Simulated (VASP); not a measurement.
# CoAuC4N4 (P-43m) in VASP: a series of runs

CoAuC4N4 is run at these levels: PBE; tasks: single point.

Everything below comes from runs of VASP 6.6.1. Logs are shortened: lines on timing, memory, paths and dates and some standing lists are left out, and cuts for length are marked.

## Step 1: The cell of the first run

It takes space group P-43m (No. 215, cubic). Conventional cell: a = 5.883 Å, b = 5.883 Å, c = 5.883 Å, α = 90.00°, β = 90.00°, γ = 90.00°. Within 2.7 Å of Co (site symmetry -43m) lie 4 N at 2.01 Å. C (site symmetry 3m) has 1 N at 1.17 Å within 1.6 Å. Au (site symmetry -43m) has 4 C at 1.92 Å within 2.5 Å. Within 1.6 Å of N (site symmetry 3m) lie 1 C at 1.17 Å.

## Step 2: Single point, PBE, collinear spin, ferromagnetic start

INCAR

```
SYSTEM = CoAuC4N4
  PREC = Accurate
  ENCUT = 520
  EDIFF = 1E-7
  ISMEAR = 0
  SIGMA = 0.1
  LREAL = .False.
  LASPH = .True.
  NELM = 150
  ALGO = Normal
  ISIF = 2
  LWAVE = .False.
  LCHARG = .True.
  ISPIN = 2
  MAGMOM = 3 0 0 0 0 0 0 0 0 0
  LORBIT = 11
  LMAXMIX = 4
  GGA = PE
  LELF = .True.
  LVHAR = .True.
  NBANDS = 43
```

KPOINTS

```
regular mesh
0
Gamma
  4 4 4
  0 0 0
```

POSCAR

```
CoAuC4N4
1.0
    5.8826218900      0.0000000000      0.0000000000
    0.0000000000      5.8826218900      0.0000000000
    0.0000000000      0.0000000000      5.8826218900
Co C Au N
1 4 1 4
Direct
    0.5000000000      0.5000000000      0.5000000000
    0.1881440800      0.1881440800      0.1881440800
    0.1881440800      0.8118559200      0.8118559200
    0.8118559200      0.1881440800      0.8118559200
    0.8118559200      0.8118559200      0.1881440800
    0.0000000000      0.0000000000      0.0000000000
    0.3029738000      0.3029738000      0.3029738000
    0.3029738000      0.6970262000      0.6970262000
    0.6970262000      0.3029738000      0.6970262000
    0.6970262000      0.6970262000      0.3029738000
```

Potentials or basis: VASP PAW PBE potentials, release 64 (Co, C, Au, N).

The run is started by

```console
$ cat potpaw_PBE.64/Co/POTCAR potpaw_PBE.64/C/POTCAR potpaw_PBE.64/Au/POTCAR potpaw_PBE.64/N/POTCAR > POTCAR
$ mpirun -np 1 vasp_std > vasp.out
```

OUTCAR:

```text
SYSTEM = CoAuC4N4
   PREC = Accurate
   ENCUT = 520
   EDIFF = 1E-7
   ISMEAR = 0
   LREAL = .False.
   LASPH = .True.
   NELM = 150
   ISIF = 2
   ISPIN = 2
   LORBIT = 11
   GGA = PE

 ion  position               nearest neighbor table
   1  0.500  0.500  0.500-   7 2.01   8 2.01   9 2.01  10 2.01
   2  0.188  0.188  0.188-   7 1.17   6 1.92
   3  0.188  0.812  0.812-   8 1.17   6 1.92
   4  0.812  0.188  0.812-   9 1.17   6 1.92
   5  0.812  0.812  0.188-  10 1.17   6 1.92
   6  0.000  0.000  0.000-   2 1.92   3 1.92   4 1.92   5 1.92
   7  0.303  0.303  0.303-   2 1.17   1 2.01
   8  0.303  0.697  0.697-   3 1.17   1 2.01
   9  0.697  0.303  0.697-   4 1.17   1 2.01
  10  0.697  0.697  0.303-   5 1.17   1 2.01

  LATTYP: Found a simple cubic cell.
 ALAT       =     5.8826218900

  Lattice vectors:

 A1 = (   5.8826218900,   0.0000000000,   0.0000000000)
 A2 = (   0.0000000000,   5.8826218900,   0.0000000000)
 A3 = (   0.0000000000,   0.0000000000,   5.8826218900)

Analysis of symmetry for initial positions (statically):
=====================================================================
 Subroutine PRICEL returns:
 Original cell was already a primitive cell.

 Routine SETGRP: Setting up the symmetry group for a
 simple cubic supercell.

 Subroutine GETGRP returns: Found 24 space group operations
 (whereof 24 operations were pure point group operations)
 out of a pool of 48 trial point group operations.

The static configuration has the point symmetry T_d .

Analysis of symmetry for dynamics (positions and initial velocities):
=====================================================================
 Subroutine PRICEL returns:
 Original cell was already a primitive cell.

 Routine SETGRP: Setting up the symmetry group for a
 simple cubic supercell.

 Subroutine GETGRP returns: Found 24 space group operations
 (whereof 24 operations were pure point group operations)
 out of a pool of 48 trial point group operations.

The dynamic configuration has the point symmetry T_d .

Analysis of structural, dynamic, and magnetic symmetry:
=====================================================================
 Subroutine PRICEL returns:
 Original cell was already a primitive cell.

 Routine SETGRP: Setting up the symmetry group for a
 simple cubic supercell.

 Subroutine GETGRP returns: Found 24 space group operations
 (whereof 24 operations were pure point group operations)
 out of a pool of 48 trial point group operations.

The overall configuration has the point symmetry T_d .

 Subroutine INISYM returns: Found 24 space group operations
 (whereof 24 operations are pure point group operations),
 and found     1 'primitive' translations

----------------------------------------------------------------------------------------

                                     Primitive cell

  volume of cell :     203.5695

  direct lattice vectors                    reciprocal lattice vectors
     5.882621890  0.000000000  0.000000000     0.169992228  0.000000000  0.000000000
     0.000000000  5.882621890  0.000000000     0.000000000  0.169992228  0.000000000
     0.000000000  0.000000000  5.882621890     0.000000000  0.000000000  0.169992228

  length of vectors
     5.882621890  5.882621890  5.882621890     0.169992228  0.169992228  0.169992228

  position of ions in fractional coordinates (direct lattice)
     0.500000000  0.500000000  0.500000000
     0.188144080  0.188144080  0.188144080
     0.188144080  0.811855920  0.811855920
     0.811855920  0.188144080  0.811855920
     0.811855920  0.811855920  0.188144080
     0.000000000  0.000000000  0.000000000
     0.302973800  0.302973800  0.302973800
     0.302973800  0.697026200  0.697026200
     0.697026200  0.302973800  0.697026200
     0.697026200  0.697026200  0.302973800

  ion indices of the primitive-cell ions
   primitive index   ion index
                 1           1
                 2           2
                 3           3
                 4           4
                 5           5
                 6           6
                 7           7
                 8           8
                 9           9
                10          10

[... 48 lines left out ...]
   ISTART =      0    job   : 0-new  1-cont  2-samecut
   ICHARG =      2    charge: 1-file 2-atom 10-const
   ISPIN  =      2    spin polarized calculation?
   LNONCOLLINEAR =      F non collinear calculations
   LSORBIT =      F    spin-orbit coupling
   LASPH  =      T    aspherical Exc in radial PAW
   ENCUT  =  520.0 eV  38.22 Ry    6.18 a.u.  10.94 10.94 10.94*2*pi/ulx,y,z
   NELM   =    150;   NELMIN=  2; NELMDL= -5     # of ELM steps
   EDIFF  = 0.1E-06   stopping-criterion for ELM
   LREAL  =      F    real-space projection
   EDIFFG = 0.1E-05   stopping-criterion for IOM
   NSW    =      0    number of steps for IOM
   IBRION =     -1    ionic relax: 0-MD 1-quasi-New 2-CG
   NFREE  =      0    steps in history (QN), initial steepest desc. (CG)
   ISIF   =      2    stress and relaxation
   ISYM   =      2    0-nonsym 1-usesym 2-fastsym
   POTIM  = 0.5000    time-step for ionic-motion
   TEBEG  =    0.0;   TEEND  =   0.0 temperature during run
   PSTRESS=    0.0 pullay stress
   NELECT =      56.0000    total number of electrons
   NUPDOWN=      -1.0000    fix difference up-down
   EMIN   =  10.00;   EMAX   =-10.00  energy-range for DOS
   EFERMI =   0.00;   METHOD = LEGACY
   ISMEAR =     0;   SIGMA  =   0.10  broadening in eV -4-tet -1-fermi 0-gaus
   EFERMI_NEDOS =   21; number of points for ismear=-14 and -15
   IALGO  =     38    algorithm
   IMIX   =      4    mixing-type and parameters
     AMIX     =   0.40;   BMIX     =  1.00
     AMIX_MAG =   1.60;   BMIX_MAG =  1.00
  volume/ion in A,a.u.               =      20.36       137.38
  Fermi-wavevector in a.u.,A,eV,Ry     =   1.064715  2.012019 15.423800  1.133617
  Thomas-Fermi vector in A             =   2.200242
   LORBIT       =     11    0 simple, 1 ext, 2 COOP (PROOUT), +10 PAW based schemes
   GGA     = PE    functional components
   LHFCALC =     F    Hartree Fock is set to
   AEXX    =    0.0000 exact exchange contribution
   IVDW    =     0    specifies the selected vdW correction
   LEPSILON=     F    determine dielectric tensor
   LRPA    =     F    only Hartree local field effects (RPA)
 spin polarized calculation
 Gauss-broadening in eV      SIGMA  =   0.10
  energy-cutoff  :      520.00
  volume of cell :      203.57
 maximum number of plane-waves:      5520
 NGX is ok and might be reduce to    48

 number of electron      56.0000004 magnetization       3.8807071

 Free energy of the ion-electron system (eV)
  ---------------------------------------------------
  ext. energy  EPLUGINS =         0.00000000
  ---------------------------------------------------
  free energy    TOTEN  =       -73.01030875 eV

  energy without entropy =      -72.96772092  energy(sigma->0) =      -72.98901483

 E-fermi :  -1.2444     XC(G=0):  -7.3371

 val. band max:       -1.2740071573   @ k =   0.5000   0.2500   0.0000
 cond. band min:      -1.2224216540   @ k =   0.5000   0.2500   0.2500
 fundamental gap:      0.0515855033
 Fermi energy:        -1.2443900779

 spin component 1

 k-point     1 :       0.0000    0.0000    0.0000
  band No.  band energies     occupation
      1     -18.3372      1.00000
      2     -18.2108      1.00000
      3     -18.2108      1.00000
      4     -18.2108      1.00000
      5      -9.7764      1.00000
      6      -9.1603      1.00000
[... 419 lines left out ...]
     39       6.2897      0.00000
     40       6.8750      0.00000
 Fermi energy:        -1.2443900779

 spin component 2

 k-point     1 :       0.0000    0.0000    0.0000
  band No.  band energies     occupation
      1     -18.1739      1.00000
      2     -18.0463      1.00000
      3     -18.0463      1.00000
      4     -18.0463      1.00000
      5      -9.5992      1.00000
      6      -8.9510      1.00000
[... 419 lines left out ...]
     39       6.8264      0.00000
     40       7.0231      0.00000
 [bands above 40 left out]

------------------------ aborting loop because EDIFF is reached ----------------------------------------

  FORCE on cell =-STRESS in cart. coord.  units (eV):
  Direction    XX          YY          ZZ          XY          YZ          ZX
  --------------------------------------------------------------------------------------
  -------------------------------------------------------------------------------------
  Total        5.4569974      5.4569974      5.4569974     -0.0000000     -0.0000000      0.0000000
  in kB       42.9488489     42.9488489     42.9488489     -0.0000000     -0.0000000      0.0000000
  external PRESSURE =      42.9488489 kB  Pullay stress =       0.0000000 kB

 VOLUME and BASIS-vectors are now :
 -----------------------------------------------------------------------------
  energy-cutoff  :      520.00
  volume of cell :      203.57
      direct lattice vectors                 reciprocal lattice vectors
     5.882621890  0.000000000  0.000000000     0.169992228  0.000000000  0.000000000
     0.000000000  5.882621890  0.000000000     0.000000000  0.169992228  0.000000000
     0.000000000  0.000000000  5.882621890     0.000000000  0.000000000  0.169992228

 POSITION                                       TOTAL-FORCE (eV/Angst)
 -----------------------------------------------------------------------------------
      2.94131      2.94131      2.94131        -0.000000     -0.000000     -0.000000
      1.10678      1.10678      1.10678         1.128177      1.128177      1.128177
      1.10678      4.77584      4.77584         1.128177     -1.128177     -1.128177
      4.77584      1.10678      4.77584        -1.128177      1.128177     -1.128177
      4.77584      4.77584      1.10678        -1.128177     -1.128177      1.128177
      0.00000      0.00000      0.00000        -0.000000     -0.000000     -0.000000
      1.78228      1.78228      1.78228         1.146039      1.146039      1.146039
      1.78228      4.10034      4.10034         1.146039     -1.146039     -1.146039
      4.10034      1.78228      4.10034        -1.146039      1.146039     -1.146039
      4.10034      4.10034      1.78228        -1.146039     -1.146039      1.146039
 -----------------------------------------------------------------------------------
    total drift:                               -0.000000     -0.000000      0.000000

  FREE ENERGIE OF THE ION-ELECTRON SYSTEM (eV)
  ---------------------------------------------------
  free  energy   TOTEN  =       -73.0103087491 eV

  energy  without entropy=      -72.9677209158  energy(sigma->0) =      -72.98901483

 total charge

# of ion       s       p       d       tot
------------------------------------------
    1        0.339   0.431   6.973   7.744
    2        0.954   1.643   0.000   2.596
    3        0.954   1.643   0.000   2.596
    4        0.954   1.643   0.000   2.596
    5        0.954   1.643   0.000   2.596
    6        0.723   1.063   8.517  10.303
    7        1.295   2.592   0.000   3.887
    8        1.295   2.592   0.000   3.887
    9        1.295   2.592   0.000   3.887
   10        1.295   2.592   0.000   3.887
--------------------------------------------------
tot         10.058  18.433  15.490  43.981

 magnetization (x)

# of ion       s       p       d       tot
------------------------------------------
    1        0.011   0.054   2.606   2.671
    2        0.013   0.040   0.000   0.053
    3        0.013   0.040   0.000   0.053
    4        0.013   0.040   0.000   0.053
    5        0.013   0.040   0.000   0.053
    6        0.001   0.081   0.216   0.298
    7        0.013   0.078   0.000   0.091
    8        0.013   0.078   0.000   0.091
    9        0.013   0.078   0.000   0.091
   10        0.013   0.078   0.000   0.091
--------------------------------------------------
tot          0.116   0.609   2.822   3.547
```

Run time: 6.4 min. Hardware: 1 thread of Intel Xeon 8481C, shared host; peak memory 0.49 GiB.

What came out:

```
Free energy                                           : -73.0103 eV
Pressure                                              : 4.3 GPa
Largest force                                         : 1.985 eV/Å
Net moment                                            : 3.88 μB per cell
Site moments                                          : Co +2.67; C +0.05; Au +0.30; N +0.09 μB
Valence electrons inside the program's atomic spheres : Co 7.74; C 2.60; Au 10.30; N 3.89
```

Forces on the atoms (eV/Å):
```
Co   0.000  0.000  0.000
C    1.128  1.128  1.128
C    1.128 -1.128 -1.128
C   -1.128  1.128 -1.128
C   -1.128 -1.128  1.128
Au   0.000  0.000  0.000
N    1.146  1.146  1.146
N    1.146 -1.146 -1.146
N   -1.146  1.146 -1.146
N   -1.146 -1.146  1.146
```

Caveat: the cell stands under pressure; spin-orbit coupling is left out, which moves the levels of the heavy elements; a cell with one magnetic atom can't hold antiferromagnetic order, which such compounds often take; forces of over 1 eV/Å act on the atoms, so gaps and moduli don't describe the material at rest.

## Step 3: Single point, PBE, collinear spin, ferromagnetic start

This run uses another cell than the first one, of 20.97 Å³/atom.

INCAR

```
PREC = Accurate
ENCUT = 520
EDIFF = 1E-6
ISMEAR = 0
SIGMA = 0.1
LREAL = False
LASPH = True
NELM = 150
ALGO = Normal
ISIF = 2
LWAVE = False
LCHARG = False
ISPIN = 2
MAGMOM = 3 0 0 0 0 0 0 0 0 0
LORBIT = 11
LMAXMIX = 4
GGA = PE
NBANDS = 43
```

KPOINTS

```
Automatic mesh
0
Gamma
  4 4 4
```

POSCAR

```
CoAuC4N4
1.0
    5.9406908224      0.0000000000      0.0000000000
    0.0000000000      5.9406908224      0.0000000000
    0.0000000000      0.0000000000      5.9406908224
Co C Au N
1 4 1 4
Direct
    0.5000000000      0.5000000000      0.5000000000
    0.2018608103      0.2018608103      0.2018608103
    0.2018608103      0.7981391897      0.7981391897
    0.7981391897      0.2018608103      0.7981391897
    0.7981391897      0.7981391897      0.2018608103
    0.0000000000      0.0000000000      0.0000000000
    0.3159190972      0.3159190972      0.3159190972
    0.3159190972      0.6840809028      0.6840809028
    0.6840809028      0.3159190972      0.6840809028
    0.6840809028      0.6840809028      0.3159190972
```

Potentials or basis: VASP PAW PBE potentials, release 64 (Co, C, Au, N).

The run is started by

```console
$ cat potpaw_PBE.64/Co/POTCAR potpaw_PBE.64/C/POTCAR potpaw_PBE.64/Au/POTCAR potpaw_PBE.64/N/POTCAR > POTCAR
$ mpirun -np 1 vasp_std > vasp.out
```

Wall time 5.4 min (1 thread of Intel Xeon 8481C, shared host); peak memory 0.5 GiB.

It converged, with:

```yaml
Free_energy: -74.0749 eV
Pressure: 0.4 GPa
Largest_force: 0.357 eV/Å
Net_moment: 3.54 μB per cell
Site_moments: Co +2.58; C +0.06; Au +0.18; N +0.07 μB
Valence_electrons_inside_the_program's_atomic_spheres: Co 8.07; C 2.54; Au 9.80; N 3.90
```

Forces on the atoms (eV/Å):
```
Co   0.000  0.000  0.000
C   -0.206 -0.206 -0.206
C   -0.206  0.206  0.206
C    0.206 -0.206  0.206
C    0.206  0.206 -0.206
Au   0.000  0.000  0.000
N    0.206  0.206  0.206
N    0.206 -0.206 -0.206
N   -0.206  0.206 -0.206
N   -0.206 -0.206  0.206
```

Levels at points of the mesh, in eV from the Fermi level:
Spin up:
```
           k point  band 28  band 29  band 30  band 31  band 32  band 33
(0.00, 0.00, 0.00)    -0.53    -0.53    -0.53     4.97     4.97     4.97
(0.50, 0.00, 0.00)    -0.31    -0.04    -0.04     4.84     4.84     5.18
(0.50, 0.50, 0.00)    -0.31    -0.06    -0.06     5.12     5.12     5.21
(0.50, 0.50, 0.50)    -0.46    -0.46    -0.46     5.20     5.20     5.20
```
Spin down:
| k point | band 24 | band 25 | band 26 | band 27 | band 28 | band 29 |
| --- | --- | --- | --- | --- | --- | --- |
| (0.00, 0.00, 0.00) | -0.39 | -0.39 | -0.25 | -0.25 | 1.09 | 1.09 |
| (0.50, 0.00, 0.00) | -0.40 | -0.40 | -0.34 | 0.18 | 1.20 | 1.35 |
| (0.50, 0.50, 0.00) | -0.36 | -0.36 | -0.30 | 0.14 | 1.18 | 1.33 |
| (0.50, 0.50, 0.50) | -0.32 | -0.32 | -0.16 | -0.16 | 1.12 | 1.12 |

Caveat: spin-orbit coupling is left out, which moves the levels of the heavy elements; a cell with one magnetic atom can't hold antiferromagnetic order, which such compounds often take. With open d or f shells a metallic result of PBE can be an artefact of self-interaction; +U or a hybrid may open a gap.
